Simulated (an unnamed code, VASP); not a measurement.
# One calculation of HfH8, two programs

```
CELL_PARAMETERS angstrom
3.58840 0.00000 0.00000
-1.79420 3.10765 0.00000
0.00000 0.00000 5.91748
ATOMIC_POSITIONS crystal
Hf 0.00000 0.00000 0.50000
H 0.61797 0.73818 0.00000
H 0.26182 0.87980 0.00000
H 0.12020 0.38203 0.00000
H 0.73818 0.61797 0.00000
H 0.87980 0.26182 0.00000
H 0.38203 0.12020 0.00000
H 0.33333 0.66667 0.50000
H 0.66667 0.33333 0.50000
```

Alike in both runs: functional PBE; k mesh 12 × 12 × 8; occupations gaussian, width 0.1 eV; no spin polarisation.

The unnamed code relaxed the structure, and its values are those at the end. VASP's run is a single point on that final structure, the one shown.

|  | VASP | unnamed code |
| --- | --- | --- |
| version | VASP 6.6.1 | unnamed code |
| potentials or method | VASP PAW PBE potentials, release 64 (Hf_pv, H) | scalar-relativistic, plane waves, PAW |
| plane-wave cutoff (eV) | 500 | 420 |
| valence electrons in the cell | 18 | 34 |

The unnamed code gave:

```
gap on the k mesh at the Fermi level (eV) : none
pressure (GPa)                            : 0.0
```

Question: Estimate VASP's values.

Answer: gap on the k mesh at the Fermi level (eV): none; pressure (GPa): -0.6.

A gap of «none» marks a metal or a gap that the smearing closes. VASP's potentials hold 18 valence electrons a cell and the unnamed code's 34, so a difference there can come from the potentials and not from the codes.

Spin-orbit coupling is off throughout.

Run times:

|  | unnamed code | VASP |
| --- | --- | --- |
| wall time | 119 s | not given |
| run on | 1 thread | 1 core |
| processor | Intel Xeon at 2.7 GHz | AMD EPYC 9R45 (Zen 5) |
| launch command | `dft run input.yaml --threads 1 --pin off --max-ram 2560MiB --backend cpu --events-out ev --progress --plain --runs-dir out` | `mpirun -np 1 vasp_std > vasp.out` |

Each run was timed once on a shared host, so it is rough. The unnamed code's time covers its whole relaxation, of 10 steps. The unnamed code was a development build. These times show the scale of the cost.
